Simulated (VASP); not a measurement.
# PtSO in VASP: notebook

The runs below take PtSO through single point, with PBE, LDA.

Program: VASP 6.6.1. These are calculated values, not measurements. Logs are shortened: lines on timing, memory, paths and dates and some standing lists are left out, and cuts for length are marked.

## (1) The cell of the first run

The cell holds a slab with vacuum, 3 atoms: a = 3.342 Å, b = 3.342 Å, c = 29.503 Å, α = 90.00°, β = 90.00°, γ = 120.00°.

## (2) Single point, PBE

Input file INCAR:

```
  ALGO = Normal
  DIPOL = 0.5 0.5 0.305
  EDIFF = 1E-6
  ENCUT = 520
  GGA = PE
  IDIPOL = 3
  ISIF = 2
  ISMEAR = -1
  LASPH = True
  LCHARG = False
  LDIPOL = True
  LREAL = False
  LWAVE = False
  NBANDS = 18
  NELM = 80
  PREC = Accurate
  SIGMA = 0.02
```

Input file KPOINTS:

```
k-points
0
Gamma
  12 12 1
```

Input file POSCAR:

```
PtSO
1.0
    3.3419085959      0.0000000000      0.0000000000
   -1.6709542979      2.8941777412      0.0000000000
    0.0000000000      0.0000000000     29.5033824832
Pt O S
1 1 1
Direct
    0.3333333333      0.6666666667      0.3043150598
    0.6666666667      0.3333333333      0.3459200131
    0.6666666667      0.3333333333      0.2649142330
```

Potentials or basis: VASP PAW PBE potentials, release 64 (Pt, O, S).

Launch:

```
> cat potpaw_PBE.64/Pt/POTCAR potpaw_PBE.64/O/POTCAR potpaw_PBE.64/S/POTCAR > POTCAR
> mpirun -np 1 vasp_std > vasp.out
```

OUTCAR:

```text
EDIFF = 1E-6
   ENCUT = 520
   GGA = PE
   ISIF = 2
   ISMEAR = -1
   LASPH = True
   LREAL = False
   NELM = 80
   PREC = Accurate

 ion  position               nearest neighbor table
   1  0.333  0.667  0.304-   3 2.25   3 2.25   3 2.25   2 2.29   2 2.29   2 2.29
   2  0.667  0.333  0.346-   1 2.29   1 2.29   1 2.29
   3  0.667  0.333  0.265-   1 2.25   1 2.25   1 2.25

  LATTYP: Found a hexagonal cell.
 ALAT       =     3.3419085959
 C/A-ratio  =     8.8283032395

  Lattice vectors:

 A1 = (   3.3419085959,   0.0000000000,   0.0000000000)
 A2 = (  -1.6709542979,   2.8941777412,   0.0000000000)
 A3 = (   0.0000000000,   0.0000000000,  29.5033824832)

Analysis of symmetry for initial positions (statically):
=====================================================================
 Subroutine PRICEL returns:
 Original cell was already a primitive cell.

 Routine SETGRP: Setting up the symmetry group for a
 hexagonal supercell.

 Subroutine GETGRP returns: Found  6 space group operations
 (whereof  6 operations were pure point group operations)
 out of a pool of 24 trial point group operations.

The static configuration has the point symmetry C_3v.

Analysis of symmetry for dynamics (positions and initial velocities):
=====================================================================
 Subroutine PRICEL returns:
 Original cell was already a primitive cell.

 Routine SETGRP: Setting up the symmetry group for a
 hexagonal supercell.

 Subroutine GETGRP returns: Found  6 space group operations
 (whereof  6 operations were pure point group operations)
 out of a pool of 24 trial point group operations.

The dynamic configuration has the point symmetry C_3v.

 Subroutine INISYM returns: Found  6 space group operations
 (whereof  6 operations are pure point group operations),
 and found     1 'primitive' translations

----------------------------------------------------------------------------------------

                                     Primitive cell

  volume of cell :     285.3590

  direct lattice vectors                    reciprocal lattice vectors
     3.341908596  0.000000000  0.000000000     0.299230207  0.172760640  0.000000000
    -1.670954298  2.894177741  0.000000000     0.000000000  0.345521281  0.000000000
     0.000000000  0.000000000 29.503382483     0.000000000  0.000000000  0.033894419

  length of vectors
     3.341908596  3.341908596 29.503382483     0.345521281  0.345521281  0.033894419

  position of ions in fractional coordinates (direct lattice)
     0.333333333  0.666666667  0.304315060
     0.666666667  0.333333333  0.345920013
     0.666666667  0.333333333  0.264914233

  ion indices of the primitive-cell ions
   primitive index   ion index
                 1           1
                 2           2
                 3           3

----------------------------------------------------------------------------------------

 KPOINTS: k-points

Automatic generation of k-mesh.
 Grid dimensions read from file:
 generate k-points for:   12   12    1

 Generating k-lattice:

  Cartesian coordinates                     Fractional coordinates (reciprocal lattice)
     0.024935851  0.014396720  0.000000000     0.083333333 -0.000000000  0.000000000
     0.000000000  0.028793440  0.000000000     0.000000000  0.083333333  0.000000000
     0.000000000  0.000000000  0.033894419     0.000000000  0.000000000  1.000000000

  Length of vectors
     0.028793440  0.028793440  0.033894419

  Shift w.r.t. Gamma in fractional coordinates (k-lattice)
     0.000000000  0.000000000  0.000000000

 Subroutine IBZKPT returns following result:
 ===========================================

 Found     19 irreducible k-points:

 Following reciprocal coordinates:
            Coordinates               Weight
  0.000000  0.000000  0.000000      1.000000
  0.083333  0.000000  0.000000      6.000000
  0.166667 -0.000000  0.000000      6.000000
  0.250000  0.000000  0.000000      6.000000
  0.333333  0.000000  0.000000      6.000000
  0.416667  0.000000  0.000000      6.000000
[... 11 lines left out ...]
  0.333333  0.250000  0.000000     12.000000
  0.333333  0.333333  0.000000      2.000000
   k-points           NKPTS =     19   k-points in BZ     NKDIM =     19   number of bands    NBANDS=     18
   number of dos      NEDOS =    301   number of ions     NIONS =      3
   total plane-waves  NPLWV = 175616
   dimension x,y,z NGX =    28 NGY =   28 NGZ =  224
   dimension x,y,z NGXF=    56 NGYF=   56 NGZF=  448
   ions per type =               1   1   1
   NGX,Y,Z   is equivalent  to a cutoff of  13.93, 13.93, 12.62 a.u.
   NGXF,Y,Z  is equivalent  to a cutoff of  27.86, 27.86, 25.24 a.u.
 SYSTEM =  unknown system
   PREC   = accura    normal or accurate (medium, high low for compatibility)
   ISTART =      0    job   : 0-new  1-cont  2-samecut
   ICHARG =      2    charge: 1-file 2-atom 10-const
   ISPIN  =      1    spin polarized calculation?
   LNONCOLLINEAR =      F non collinear calculations
   LSORBIT =      F    spin-orbit coupling
   LASPH  =      T    aspherical Exc in radial PAW
   ENCUT  =  520.0 eV  38.22 Ry    6.18 a.u.   6.21  6.21 54.86*2*pi/ulx,y,z
   NELM   =     80;   NELMIN=  2; NELMDL= -5     # of ELM steps
   EDIFF  = 0.1E-05   stopping-criterion for ELM
   LREAL  =      F    real-space projection
   EDIFFG = 0.1E-04   stopping-criterion for IOM
   NSW    =      0    number of steps for IOM
   IBRION =     -1    ionic relax: 0-MD 1-quasi-New 2-CG
   NFREE  =      0    steps in history (QN), initial steepest desc. (CG)
   ISIF   =      2    stress and relaxation
   ISYM   =      2    0-nonsym 1-usesym 2-fastsym
   POTIM  = 0.5000    time-step for ionic-motion
   TEBEG  =    0.0;   TEEND  =   0.0 temperature during run
   PSTRESS=    0.0 pullay stress
   NELECT =      22.0000    total number of electrons
   NUPDOWN=      -1.0000    fix difference up-down
   EMIN   =  10.00;   EMAX   =-10.00  energy-range for DOS
   EFERMI =   0.00;   METHOD = LEGACY
   ISMEAR =    -1;   SIGMA  =   0.02  broadening in eV -4-tet -1-fermi 0-gaus
   EFERMI_NEDOS =   21; number of points for ismear=-14 and -15
   IALGO  =     38    algorithm
   IMIX   =      4    mixing-type and parameters
     AMIX     =   0.40;   BMIX     =  1.00
     AMIX_MAG =   1.60;   BMIX_MAG =  1.00
  volume/ion in A,a.u.               =      95.12       641.90
  Fermi-wavevector in a.u.,A,eV,Ry     =   0.696763  1.316692  6.605342  0.485479
  Thomas-Fermi vector in A             =   1.779904
   LORBIT       =      0    0 simple, 1 ext, 2 COOP (PROOUT), +10 PAW based schemes
   GGA     = PE    functional components
   LHFCALC =     F    Hartree Fock is set to
   AEXX    =    0.0000 exact exchange contribution
   IVDW    =     0    specifies the selected vdW correction
   LEPSILON=     F    determine dielectric tensor
   LRPA    =     F    only Hartree local field effects (RPA)
 non-spin polarized calculation
  energy-cutoff  :      520.00
  volume of cell :      285.36
 maximum number of plane-waves:      7708
 NGX is ok and might be reduce to    28
   NGX = 13   NGY = 13   NGZ =109

 dipolmoment           0.000000      0.000000     -0.000002 electrons x Angstroem

 number of electron      21.9999999 magnetization

 dipolmoment           0.000000      0.000000      0.172871 electrons x Angstroem

 Free energy of the ion-electron system (eV)
  ---------------------------------------------------
  ext. energy  EPLUGINS =         0.00000000
  ---------------------------------------------------
  free energy    TOTEN  =       -14.16080363 eV

  energy without entropy =      -14.16080339  energy(sigma->0) =      -14.16080351

 E-fermi :  -3.9636     XC(G=0):  -2.1491

 val. band max:       -4.2160008212   @ k =   0.0833   0.0833   0.0000
 cond. band min:      -3.7100264765   @ k =   0.1667   0.1667   0.0000
 fundamental gap:      0.5059743447
 Fermi energy:        -3.9635717794

 k-point     1 :       0.0000    0.0000    0.0000
  band No.  band energies     occupation
      1     -21.8606      2.00000
      2     -19.0691      2.00000
      3     -11.0753      2.00000
      4     -10.5593      2.00000
      5     -10.5593      2.00000
      6      -8.6922      2.00000
[... 10 lines left out ...]
     17       1.5414      0.00000
     18       2.4332      0.00000

 k-point     2 :       0.0833    0.0000    0.0000
  band No.  band energies     occupation
      1     -21.8207      2.00000
      2     -19.0374      2.00000
      3     -11.0143      2.00000
      4     -10.6347      2.00000
      5     -10.5020      2.00000
      6      -8.7318      2.00000
[... 10 lines left out ...]
     17       1.6616      0.00000
     18       2.8326      0.00000

 k-point     3 :       0.1667   -0.0000    0.0000
  band No.  band energies     occupation
      1     -21.7133      2.00000
      2     -18.9434      2.00000
      3     -11.0637      2.00000
      4     -10.5885      2.00000
      5     -10.3621      2.00000
      6      -8.7941      2.00000
[... 10 lines left out ...]
     17       2.0147      0.00000
     18       3.1613      0.00000

 k-point     4 :       0.2500    0.0000    0.0000
  band No.  band energies     occupation
      1     -21.5720      2.00000
      2     -18.7955      2.00000
      3     -11.3476      2.00000
      4     -10.2437      2.00000
      5     -10.2365      2.00000
      6      -8.7952      2.00000
[... 270 lines left out ...]
      4     -10.6407      2.00000
      5      -9.5895      2.00000
      6      -8.4905      2.00000
[... 10 lines left out ...]
     17       3.9192      0.00000
     18       4.5234      0.00000

 k-point    18 :       0.3333    0.2500    0.0000
  band No.  band energies     occupation
      1     -21.2710      2.00000
      2     -18.3360      2.00000
      3     -11.5015      2.00000
      4     -10.6793      2.00000
      5      -9.5192      2.00000
      6      -8.3954      2.00000
[... 10 lines left out ...]
     17       4.7682      0.00000
     18       5.2117      0.00000

 k-point    19 :       0.3333    0.3333    0.0000
  band No.  band energies     occupation
      1     -21.2557      2.00000
      2     -18.3053      2.00000
      3     -11.4622      2.00000
      4     -10.6918      2.00000
      5      -9.3804      2.00000
      6      -8.6614      2.00000
[... 10 lines left out ...]
     17       5.3495      0.00000
     18       5.7331      0.00000

------------------------ aborting loop because EDIFF is reached ----------------------------------------

 vacuum level on the upper side and lower side of the slab       (xc-potential included)         1.414        -1.683

  FORCE on cell =-STRESS in cart. coord.  units (eV):
  Direction    XX          YY          ZZ          XY          YZ          ZX
  --------------------------------------------------------------------------------------
  -------------------------------------------------------------------------------------
  Total        1.2135333      1.2135333      0.6149132      0.0000000      0.0000000      0.0000000
  in kB        6.8135068      6.8135068      3.4524931      0.0000000      0.0000000      0.0000000
  external PRESSURE =       5.6931689 kB  Pullay stress =       0.0000000 kB

 VOLUME and BASIS-vectors are now :
 -----------------------------------------------------------------------------
  energy-cutoff  :      520.00
  volume of cell :      285.36
      direct lattice vectors                 reciprocal lattice vectors
     3.341908596  0.000000000  0.000000000     0.299230207  0.172760640  0.000000000
    -1.670954298  2.894177741  0.000000000     0.000000000  0.345521281  0.000000000
     0.000000000  0.000000000 29.503382483     0.000000000  0.000000000  0.033894419

 POSITION                                       TOTAL-FORCE (eV/Angst)
 -----------------------------------------------------------------------------------
     -0.00000      1.92945      8.97832         0.000000      0.000000      0.024311
      1.67095      0.96473     10.20581        -0.000000      0.000000      0.259649
      1.67095      0.96473      7.81587         0.000000      0.000000     -0.283960
 -----------------------------------------------------------------------------------
    total drift:                                0.000000     -0.000000     -0.000267

  FREE ENERGIE OF THE ION-ELECTRON SYSTEM (eV)
  ---------------------------------------------------
  free  energy   TOTEN  =       -14.1608036288 eV

  energy  without entropy=      -14.1608033852  energy(sigma->0) =      -14.16080351

 vacuum level on the upper side and lower side of the slab         3.399         0.208
```

Wall time 4.5 min (1 thread of Intel Xeon Platinum 8259CL at 2.50GHz (Skylake/Cascade Lake), shared host); peak memory 0.48 GiB.

Results:

* Free energy: -14.1608 eV
* Largest force: 0.284 eV/Å
* Band gap on the k mesh: 0.51 eV (least direct gap 0.73 eV)

Forces in eV/Å, atoms in the order of the input:
```
Pt   0.000  0.000  0.024
O    0.000  0.000  0.260
S    0.000  0.000 -0.284
```

Levels at points of the mesh, in eV from the valence-band top:
```tsv
k point	band 9	band 10	band 11	band 12	band 13	band 14
(0.00, 0.00, 0.00)	-0.87	-0.06	-0.06	1.50	1.50	2.86
(0.50, 0.00, 0.00)	-1.99	-1.75	-1.36	1.04	1.75	4.78
```

Caveat: spin-orbit coupling is left out, which moves the levels of the heavy elements.

## (3) Single point, LDA

Input file INCAR:

```
PREC = Accurate ; ENCUT = 520
EDIFF = 1E-6 ; ISMEAR = 0
SIGMA = 0.01 ; LREAL = F
LASPH = T ; NELM = 100
ALGO = Normal ; ISIF = 2
LWAVE = F ; LCHARG = T
LDIPOL = T ; IDIPOL = 3
DIPOL = 0.5 0.5 0.305 ; LELF = T
LVHAR = T ; LVACPOTAV = T
NBANDS = 18
```

Input file KPOINTS:

```
Automatic mesh
0
Gamma
  12 12 1
```

POSCAR is that of step 2.

Potentials or basis: VASP PAW LDA potentials, release 64 (Pt, O, S).

Launch:

```
> cat potpaw_LDA.64/Pt/POTCAR potpaw_LDA.64/O/POTCAR potpaw_LDA.64/S/POTCAR > POTCAR
> mpirun -np 1 vasp_std > vasp.out
```

Run time: 4.7 min. Hardware: 1 thread of Intel Xeon Platinum 8259CL at 2.50GHz (Skylake/Cascade Lake), shared host; peak memory 0.39 GiB.

Results (log left out):

```
Free energy            : -16.7087 eV
Largest force          : 0.463 eV/Å
Band gap on the k mesh : 0.46 eV (least direct gap 0.69 eV)
```

Forces in eV/Å, atoms in the order of the input:
```
Pt   0.000  0.000 -0.018
O    0.000  0.000 -0.445
S    0.000  0.000  0.463
```

Levels at points of the mesh, in eV from the valence-band top:
```
           k point  band 8  band 9  band 10  band 11  band 12  band 13  band 14  band 15
(0.00, 0.00, 0.00)   -1.69   -0.89    -0.06    -0.06     1.51     1.51     2.74     4.54
(0.50, 0.00, 0.00)   -2.84   -1.99    -1.78    -1.37     1.01     1.75     4.68     6.73
```

Caveat: spin-orbit coupling is left out, which moves the levels of the heavy elements.

## (4) Single point, PBE

This run uses another cell than the first one.

Input file INCAR:

```
ALGO = Normal
DIPOL = 0.5 0.5 0.305
EDIFF = 1E-6
ENCUT = 520
GGA = PE
IDIPOL = 3
ISIF = 2
ISMEAR = -1
LASPH = True
LCHARG = False
LDIPOL = True
LREAL = False
LWAVE = False
NBANDS = 18
NELM = 80
PREC = Accurate
SIGMA = 0.02
```

Input file KPOINTS:

```
k-points
0
Gamma
  12 12 1
```

Input file POSCAR:

```
PtSO
1.0
    3.4048370025      0.0000000000      0.0000000000
   -1.7024185012      2.9486753399      0.0000000000
    0.0000000000      0.0000000000     29.5033824832
Pt O S
1 1 1
Direct
    0.3333333333      0.6666666667      0.3041053639
    0.6666666667      0.3333333333      0.3453605974
    0.6666666667      0.3333333333      0.2656833446
```

Potentials or basis: VASP PAW PBE potentials, release 64 (Pt, O, S).

Launch:

```
> cat potpaw_PBE.64/Pt/POTCAR potpaw_PBE.64/O/POTCAR potpaw_PBE.64/S/POTCAR > POTCAR
> mpirun -np 1 vasp_std > vasp.out
```

It took 4.7 min on 1 thread of Intel Xeon Platinum 8259CL at 2.50GHz (Skylake/Cascade Lake), shared host; peak memory 0.49 GiB.

The run converged. Its results:

| Quantity | Value |
| --- | --- |
| Free energy | -14.1790 eV |
| Largest force | 0.036 eV/Å |
| Band gap on the k mesh | 0.59 eV (least direct gap 0.79 eV) |

Forces in eV/Å, atoms in the order of the input:
```
Pt   0.000  0.000 -0.036
O    0.000  0.000  0.001
S    0.000  0.000  0.035
```

Levels at points of the mesh, in eV from the valence-band top:
| k point | band 7 | band 8 | band 9 | band 10 | band 11 | band 12 | band 13 | band 14 | band 15 | band 16 |
| --- | --- | --- | --- | --- | --- | --- | --- | --- | --- | --- |
| (0.00, 0.00, 0.00) | -4.28 | -1.55 | -0.71 | -0.05 | -0.05 | 1.53 | 1.53 | 2.77 | 4.41 | 5.01 |
| (0.50, 0.00, 0.00) | -3.66 | -2.75 | -1.95 | -1.60 | -1.32 | 1.03 | 1.71 | 4.86 | 6.81 | 8.37 |

Caveat: spin-orbit coupling is left out, which moves the levels of the heavy elements.

## (5) Overview

| level | potentials or basis | cell | smearing | gap on the mesh (eV) | largest force (eV/Å) |
| --- | --- | --- | --- | --- | --- |
| PBE | VASP PAW PBE potentials, release 64 (Pt, O, S) | a = 3.342, b = 3.342, c = 29.503 Å, angles 90.0, 90.0, 120.0°, 3 atoms, atomic positions A | fermi-dirac 0.02 eV | 0.51 | 0.28 |
| LDA | VASP PAW LDA potentials, release 64 (Pt, O, S) | a = 3.342, b = 3.342, c = 29.503 Å, angles 90.0, 90.0, 120.0°, 3 atoms, atomic positions A | gaussian 0.01 eV | 0.46 | 0.46 |
| PBE | VASP PAW PBE potentials, release 64 (Pt, O, S) | a = 3.405, b = 3.405, c = 29.503 Å, angles 90.0, 90.0, 120.0°, 3 atoms, atomic positions B | fermi-dirac 0.02 eV | 0.59 | 0.04 |

Alike in all rows: task single point; no spin polarisation; k mesh 12 × 12 × 1; cutoff (eV) 520.

Caveats: spin-orbit coupling is left out, which moves the levels of the heavy elements.

Absolute energies hang on the potentials; compare differences alone.
